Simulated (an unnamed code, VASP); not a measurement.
One calculation of CdO3, two programs

```
CELL_PARAMETERS angstrom
3.28161 0.00000 0.00000
0.00000 3.28161 0.00000
0.00000 0.00000 10.88906
ATOMIC_POSITIONS crystal
Cd 0.00000 0.50000 0.88765
Cd 0.50000 0.00000 0.11235
O 0.50000 0.00000 0.44423
O 0.50000 0.00000 0.55587
O 0.00000 0.50000 0.55577
O 0.00000 0.50000 0.44413
O 0.50000 0.00000 0.88987
O 0.00000 0.50000 0.11013
```

Alike in both runs: functional PBE; k mesh 12 × 12 × 4; occupations gaussian, width 0.01 eV; no spin polarisation.

The unnamed code relaxed the structure, and its values are those at the end. VASP's run is a single point on that final structure, the one shown.

|  | VASP | unnamed code |
| --- | --- | --- |
| version | VASP 6.6.1 | unnamed code |
| potentials or method | VASP PAW PBE potentials, release 64 (Cd_sv_GW, O) | scalar-relativistic, plane waves, PAW |
| plane-wave cutoff (eV) | 700 | 420 |
| valence electrons in the cell | 76 | 76 |

```csv
,VASP,unnamed code,unnamed code less VASP
gap on the k mesh at the Fermi level (eV),none,none,-
pressure (GPa),1.0,0.0,-1.01
rms of the force components (eV/Å),0.481,0.000,-0.4807
```

A gap of «none» marks a metal or a gap that the smearing closes.

Noted on VASP's run: the standard files for N, O and F lose accuracy on very short bonds.

How long it took:

|  | unnamed code | VASP |
| --- | --- | --- |
| wall time | 146 s | not given |
| run on | 3 threads | 1 core |
| processor | Intel Xeon Platinum 8259CL (Skylake/Cascade Lake) | AMD EPYC 9R45 (Zen 5) |
| launch command | `dft run input.yaml --threads 3 --pin off --max-ram 7680MiB --backend cpu --events-out ev --progress --plain --runs-dir out` | `mpirun -np 1 vasp_std > vasp.out` |

Each time is that of a single run on a shared host, so it is rough. The unnamed code's time covers its whole relaxation, of 10 steps. The unnamed code was a development build. These times show the scale of the cost.
